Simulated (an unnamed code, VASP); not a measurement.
## Ga2As3 in VASP and in the unnamed code

```
Ga As
1.0
     3.17866    1.83520    6.56234
    -3.17866    1.83520    6.56234
     0.00000   -3.67040    6.56234
Ga As
4 6
Direct
  0.86041 0.86041 0.86041
  0.63959 0.63959 0.63959
  0.13959 0.13959 0.13959
  0.36041 0.36041 0.36041
  0.00446 0.49554 0.75000
  0.75000 0.00446 0.49554
  0.49554 0.75000 0.00446
  0.99554 0.50446 0.25000
  0.25000 0.99554 0.50446
  0.50446 0.25000 0.99554
```

Alike in both runs: functional PBE; k mesh 3 × 3 × 3; occupations gaussian, width 0.1 eV; no spin polarisation.

The unnamed code relaxed the structure, and its values are those at the end. VASP's run is a single point on that final structure, the one shown.

|  | VASP | unnamed code |
| --- | --- | --- |
| version | VASP 6.6.1 | unnamed code |
| potentials or method | VASP PAW PBE potentials, release 64 (Ga_d, As) | scalar-relativistic, plane waves, PAW |
| plane-wave cutoff (eV) | 520 | 420 |
| valence electrons in the cell | 82 | 142 |

|  | VASP | unnamed code | unnamed code less VASP |
| --- | --- | --- | --- |
| gap on the k mesh at the Fermi level (eV) | none | none | - |
| pressure (GPa) | 0.1 | 0.0 | -0.13 |
| rms of the force components (eV/Å) | 0.007 | 0.008 | +0.0011 |

A gap of «none» marks a metal or a gap that the smearing closes. With one functional, cell and mesh, what is left measures potentials, basis and numerics. VASP's potentials hold 82 valence electrons a cell and the unnamed code's 142, so a difference there can come from the potentials and not from the codes.

The k mesh is coarse, so the values compare programs but aren't converged.

Cost of the runs:

|  | VASP | unnamed code |
| --- | --- | --- |
| wall time | not given | 31 s |
| run on | 1 core | 1 thread |
| processor | Intel Xeon Platinum 8259CL (Skylake/Cascade Lake) | Intel Xeon 6975P-C (Granite Rapids) |
| launch command | `mpirun -np 1 vasp_std > vasp.out` | `dft run input.yaml --threads 1 --pin off --max-ram 2560MiB --backend cpu --events-out ev --progress --plain --runs-dir out` |

Each time is that of a single run on a host shared with other jobs, which can slow it. The unnamed code's time covers its whole relaxation, of 7 steps. The unnamed code was a development build.
